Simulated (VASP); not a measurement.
# Mg4S3 (P1) in VASP: single point with LDA

Aim: the single point of Mg4S3 with LDA.

Program: VASP 6.6.1. These are calculated values, not measurements. Logs are shortened: lines on timing, memory, paths and dates and some standing lists are left out, and cuts for length are marked.

## (1) The cell of the first run

The typed cell holds 7 atoms: a = 8.069 Å, b = 4.035 Å, c = 6.432 Å, α = 90.00°, β = 90.00°, γ = 120.00°.

## (2) Single point, LDA

Input file INCAR:

```
  PREC = Accurate
  ENCUT = 520
  EDIFF = 1E-6
  ISMEAR = 0
  SIGMA = 0.1
  LREAL = False
  LASPH = True
  NELM = 120
  ALGO = Normal
  ISIF = 2
  LWAVE = False
  LCHARG = False
  NBANDS = 22
  GGA_COMPAT = False
```

Input file KPOINTS:

```
regular mesh
0
Gamma
  3 3 2
```

Input file POSCAR:

```
Mg4S3
1.0
    8.0692440000      0.0000000000      0.0000000000
   -2.0173110000      3.4940850000      0.0000000000
    0.0000000000      0.0000000000      6.4322940000
Mg S
4 3
Direct
    0.3333333333      0.3333333333      0.4957550137
    0.1666666667      0.6666666667      0.9957550137
    0.8333333333      0.3333333333      0.4957550137
    0.6666666667      0.6666666667      0.9957550137
    0.3901609242      0.5946538221      0.8242648735
    0.6666666667      0.6666666667      0.3792440147
    0.8333333333      0.3333333333      0.8792440147
```

Potentials or basis: VASP PAW LDA potentials, release 64 (Mg, S).

Started as:

```
$ cat potpaw_LDA.64/Mg/POTCAR potpaw_LDA.64/S/POTCAR > POTCAR
$ mpirun -np 1 vasp_std > vasp.out
```

OUTCAR:

```text
PREC = Accurate
   ENCUT = 520
   EDIFF = 1E-6
   ISMEAR = 0
   LREAL = False
   LASPH = True
   NELM = 120
   ISIF = 2

 ion  position               nearest neighbor table
   1  0.333  0.333  0.496-   5 2.30   6 2.45
   2  0.167  0.667  0.996-   5 2.25   7 2.45
   3  0.833  0.333  0.496-   6 2.45   6 2.45   7 2.47
   4  0.667  0.667  0.996-   5 2.37   7 2.45   7 2.45   6 2.47
   5  0.390  0.595  0.824-   2 2.25   1 2.30   4 2.37
   6  0.667  0.667  0.379-   3 2.45   3 2.45   1 2.45   4 2.47
   7  0.833  0.333  0.879-   4 2.45   4 2.45   2 2.45   3 2.47

  Warning from LATTYP: Monoclinic adjustment (A1->A3, A2->A1, A3->A2)!
  LATTYP: Found a simple orthorhombic cell.
 ALAT       =     4.0346218730
 B/A-ratio  =     1.5942743093
 C/A-ratio  =     1.7320508439

  Lattice vectors:

 A1 = (  -2.0173110000,   3.4940850000,   0.0000000000)
 A2 = (   0.0000000000,   0.0000000000,   6.4322940000)
 A3 = (   6.0519330000,   3.4940850000,   0.0000000000)

Analysis of symmetry for initial positions (statically):
=====================================================================
 Subroutine PRICEL returns:
 Original cell was already a primitive cell.

 Routine SETGRP: Setting up the symmetry group for a
 simple orthorhombic supercell.

 Subroutine GETGRP returns: Found  1 space group operations
 (whereof  1 operations were pure point group operations)
 out of a pool of  8 trial point group operations.

The static configuration has the point symmetry C_1 .

Analysis of symmetry for dynamics (positions and initial velocities):
=====================================================================
 Subroutine PRICEL returns:
 Original cell was already a primitive cell.

 Routine SETGRP: Setting up the symmetry group for a
 simple orthorhombic supercell.

 Subroutine GETGRP returns: Found  1 space group operations
 (whereof  1 operations were pure point group operations)
 out of a pool of  8 trial point group operations.

The dynamic configuration has the point symmetry C_1 .

 Subroutine INISYM returns: Found  1 space group operations
 (whereof  1 operations are pure point group operations),
 and found     1 'primitive' translations

----------------------------------------------------------------------------------------

                                     Primitive cell

  volume of cell :     181.3561

  direct lattice vectors                    reciprocal lattice vectors
     8.069244000  0.000000000  0.000000000     0.123927347  0.071549490  0.000000000
    -2.017311000  3.494085000  0.000000000     0.000000000  0.286197960  0.000000000
     0.000000000  0.000000000  6.432294000     0.000000000  0.000000000  0.155465531

  length of vectors
     8.069244000  4.034621873  6.432294000     0.143098976  0.286197960  0.155465531

  position of ions in fractional coordinates (direct lattice)
     0.333333333  0.333333333  0.495755014
     0.166666667  0.666666667  0.995755014
     0.833333333  0.333333333  0.495755014
     0.666666667  0.666666667  0.995755014
     0.390160924  0.594653822  0.824264873
     0.666666667  0.666666667  0.379244015
     0.833333333  0.333333333  0.879244015

  ion indices of the primitive-cell ions
   primitive index   ion index
                 1           1
                 2           2
                 3           3
                 4           4
                 5           5
                 6           6
                 7           7

----------------------------------------------------------------------------------------

 KPOINTS: regular mesh

Automatic generation of k-mesh.
 Grid dimensions read from file:
 generate k-points for:    3    3    2

 Generating k-lattice:

  Cartesian coordinates                     Fractional coordinates (reciprocal lattice)
     0.041309116  0.023849830  0.000000000     0.333333333  0.000000000  0.000000000
     0.000000000  0.095399320  0.000000000     0.000000000  0.333333333  0.000000000
     0.000000000  0.000000000  0.077732765     0.000000000  0.000000000  0.500000000

  Length of vectors
     0.047699659  0.095399320  0.077732765

  Shift w.r.t. Gamma in fractional coordinates (k-lattice)
     0.000000000  0.000000000  0.000000000

 Subroutine IBZKPT returns following result:
 ===========================================

 Found     10 irreducible k-points:

 Following reciprocal coordinates:
            Coordinates               Weight
  0.000000  0.000000  0.000000      1.000000
  0.333333  0.000000  0.000000      2.000000
  0.000000  0.333333  0.000000      2.000000
  0.333333  0.333333  0.000000      2.000000
 -0.333333  0.333333  0.000000      2.000000
  0.000000  0.000000  0.500000      1.000000
  0.333333  0.000000  0.500000      2.000000
  0.000000  0.333333  0.500000      2.000000
  0.333333  0.333333  0.500000      2.000000
 -0.333333  0.333333  0.500000      2.000000
   k-points           NKPTS =     10   k-points in BZ     NKDIM =     10   number of bands    NBANDS=     22
   number of dos      NEDOS =    301   number of ions     NIONS =      7
   total plane-waves  NPLWV =  86400
   dimension x,y,z NGX =    60 NGY =   30 NGZ =   48
   dimension x,y,z NGXF=   120 NGYF=   60 NGZF=   96
   ions per type =               4   3
   NGX,Y,Z   is equivalent  to a cutoff of  12.36, 12.36, 12.41 a.u.
   NGXF,Y,Z  is equivalent  to a cutoff of  24.72, 24.72, 24.81 a.u.
 SYSTEM =  unknown system
   PREC   = accura    normal or accurate (medium, high low for compatibility)
   ISTART =      0    job   : 0-new  1-cont  2-samecut
   ICHARG =      2    charge: 1-file 2-atom 10-const
   ISPIN  =      1    spin polarized calculation?
   LNONCOLLINEAR =      F non collinear calculations
   LSORBIT =      F    spin-orbit coupling
   LASPH  =      T    aspherical Exc in radial PAW
   ENCUT  =  520.0 eV  38.22 Ry    6.18 a.u.  15.00  7.50 11.96*2*pi/ulx,y,z
   NELM   =    120;   NELMIN=  2; NELMDL= -5     # of ELM steps
   EDIFF  = 0.1E-05   stopping-criterion for ELM
   LREAL  =      F    real-space projection
   EDIFFG = 0.1E-04   stopping-criterion for IOM
   NSW    =      0    number of steps for IOM
   IBRION =     -1    ionic relax: 0-MD 1-quasi-New 2-CG
   NFREE  =      0    steps in history (QN), initial steepest desc. (CG)
   ISIF   =      2    stress and relaxation
   ISYM   =      2    0-nonsym 1-usesym 2-fastsym
   POTIM  = 0.5000    time-step for ionic-motion
   TEBEG  =    0.0;   TEEND  =   0.0 temperature during run
   PSTRESS=    0.0 pullay stress
   NELECT =      26.0000    total number of electrons
   NUPDOWN=      -1.0000    fix difference up-down
   EMIN   =  10.00;   EMAX   =-10.00  energy-range for DOS
   EFERMI =   0.00;   METHOD = LEGACY
   ISMEAR =     0;   SIGMA  =   0.10  broadening in eV -4-tet -1-fermi 0-gaus
   EFERMI_NEDOS =   21; number of points for ismear=-14 and -15
   IALGO  =     38    algorithm
   IMIX   =      4    mixing-type and parameters
     AMIX     =   0.40;   BMIX     =  1.00
     AMIX_MAG =   1.60;   BMIX_MAG =  1.00
  volume/ion in A,a.u.               =      25.91       174.84
  Fermi-wavevector in a.u.,A,eV,Ry     =   0.856818  1.619151  9.988540  0.734137
  Thomas-Fermi vector in A             =   1.973777
   LORBIT       =      0    0 simple, 1 ext, 2 COOP (PROOUT), +10 PAW based schemes
   GGA     = CA    functional components
   LHFCALC =     F    Hartree Fock is set to
   AEXX    =    0.0000 exact exchange contribution
   IVDW    =     0    specifies the selected vdW correction
   LEPSILON=     F    determine dielectric tensor
   LRPA    =     F    only Hartree local field effects (RPA)
 non-spin polarized calculation
 Gauss-broadening in eV      SIGMA  =   0.10
  energy-cutoff  :      520.00
  volume of cell :      181.36
 maximum number of plane-waves:      4906
   NGX = 29   NGY = 15   NGZ = 23

 number of electron      26.0000004 magnetization

 Free energy of the ion-electron system (eV)
  ---------------------------------------------------
  ext. energy  EPLUGINS =         0.00000000
  ---------------------------------------------------
  free energy    TOTEN  =       -27.56392646 eV

  energy without entropy =      -27.56392646  energy(sigma->0) =      -27.56392646

 E-fermi :   2.6115     XC(G=0):  -8.2485

 val. band max:        2.1770569531   @ k =   0.0000   0.3333   0.5000
 cond. band min:       3.1014030067   @ k =   0.0000   0.0000   0.5000
 fundamental gap:      0.9243460537
 Fermi energy:         2.6114581706

 k-point     1 :       0.0000    0.0000    0.0000
  band No.  band energies     occupation
      1     -11.1614      2.00000
      2     -10.4653      2.00000
      3     -10.3610      2.00000
      4      -2.9706      2.00000
      5      -2.9259      2.00000
      6      -1.9610      2.00000
[... 14 lines left out ...]
     21       7.6790      0.00000
     22       7.9176      0.00000

 k-point     2 :       0.3333    0.0000    0.0000
  band No.  band energies     occupation
      1     -11.1030      2.00000
      2     -10.4988      2.00000
      3     -10.4092      2.00000
      4      -2.8972      2.00000
      5      -2.4487      2.00000
      6      -2.1442      2.00000
[... 14 lines left out ...]
     21       7.7662      0.00000
     22       8.0421      0.00000

 k-point     3 :       0.0000    0.3333    0.0000
  band No.  band energies     occupation
      1     -10.8130      2.00000
      2     -10.4209      2.00000
      3     -10.2888      2.00000
      4      -2.6114      2.00000
      5      -2.4842      2.00000
      6      -2.2206      2.00000
[... 14 lines left out ...]
     21       7.0229      0.00000
     22       7.7220      0.00000
[... 126 lines left out ...]
 k-point     9 :       0.3333    0.3333    0.5000
  band No.  band energies     occupation
      1     -10.6813      2.00000
      2     -10.5218      2.00000
      3     -10.3247      2.00000
      4      -2.8427      2.00000
      5      -2.6765      2.00000
      6      -2.3594      2.00000
[... 14 lines left out ...]
     21       7.2318      0.00000
     22       7.3158      0.00000

 k-point    10 :      -0.3333    0.3333    0.5000
  band No.  band energies     occupation
      1     -10.7464      2.00000
      2     -10.5185      2.00000
      3     -10.2510      2.00000
      4      -2.8851      2.00000
      5      -2.6746      2.00000
      6      -2.2017      2.00000
[... 14 lines left out ...]
     21       7.0616      0.00000
     22       7.3647      0.00000

------------------------ aborting loop because EDIFF is reached ----------------------------------------

  FORCE on cell =-STRESS in cart. coord.  units (eV):
  Direction    XX          YY          ZZ          XY          YZ          ZX
  --------------------------------------------------------------------------------------
  -------------------------------------------------------------------------------------
  Total       -0.7675024     -3.4266767     -2.1319261      0.4923693      0.8712516     -1.0531613
  in kB       -6.7804438    -30.2727251    -18.8343452      4.3498008      7.6970085     -9.3040761
  external PRESSURE =     -18.6291714 kB  Pullay stress =       0.0000000 kB

 VOLUME and BASIS-vectors are now :
 -----------------------------------------------------------------------------
  energy-cutoff  :      520.00
  volume of cell :      181.36
      direct lattice vectors                 reciprocal lattice vectors
     8.069244000  0.000000000  0.000000000     0.123927347  0.071549490  0.000000000
    -2.017311000  3.494085000  0.000000000     0.000000000  0.286197960  0.000000000
     0.000000000  0.000000000  6.432294000     0.000000000  0.000000000  0.155465531

 POSITION                                       TOTAL-FORCE (eV/Angst)
 -----------------------------------------------------------------------------------
      2.01731      1.16469      3.18884        -0.291346     -0.455082     -1.014713
      0.00000      2.32939      6.40499        -0.941513      0.237224      0.953165
      6.05193      1.16469      3.18884         0.160417      0.132215     -0.062243
      4.03462      2.32939      6.40499         0.267386      0.093812      0.194495
      1.94870      2.07777      5.30191         0.240197     -0.515936      0.299564
      4.03462      2.32939      2.43941         0.164496     -0.019696     -0.286066
      6.05193      1.16469      5.65556         0.400363      0.527465     -0.084202
 -----------------------------------------------------------------------------------
    total drift:                                0.000006      0.000051      0.000193

  FREE ENERGIE OF THE ION-ELECTRON SYSTEM (eV)
  ---------------------------------------------------
  free  energy   TOTEN  =       -27.5639264574 eV

  energy  without entropy=      -27.5639264573  energy(sigma->0) =      -27.56392646
```

It took 30 s on 1 thread of Intel Xeon 8481C, shared host; peak memory 0.23 GiB.

What came out:

```yaml
Free_energy: -27.5639 eV
Pressure: -1.9 GPa
Largest_force: 1.361 eV/Å
Band_gap_on_the_k_mesh: 0.92 eV
```

Forces in eV/Å, atoms in the order of the input:
```
Mg  -0.291 -0.455 -1.015
Mg  -0.942  0.237  0.953
Mg   0.160  0.132 -0.062
Mg   0.267  0.094  0.194
S    0.240 -0.516  0.300
S    0.164 -0.020 -0.286
S    0.400  0.527 -0.084
```

Caveat: the k points lie up to 0.52 Å⁻¹ apart; forces of over 1 eV/Å act on the atoms, so gaps and moduli don't describe the material at rest.
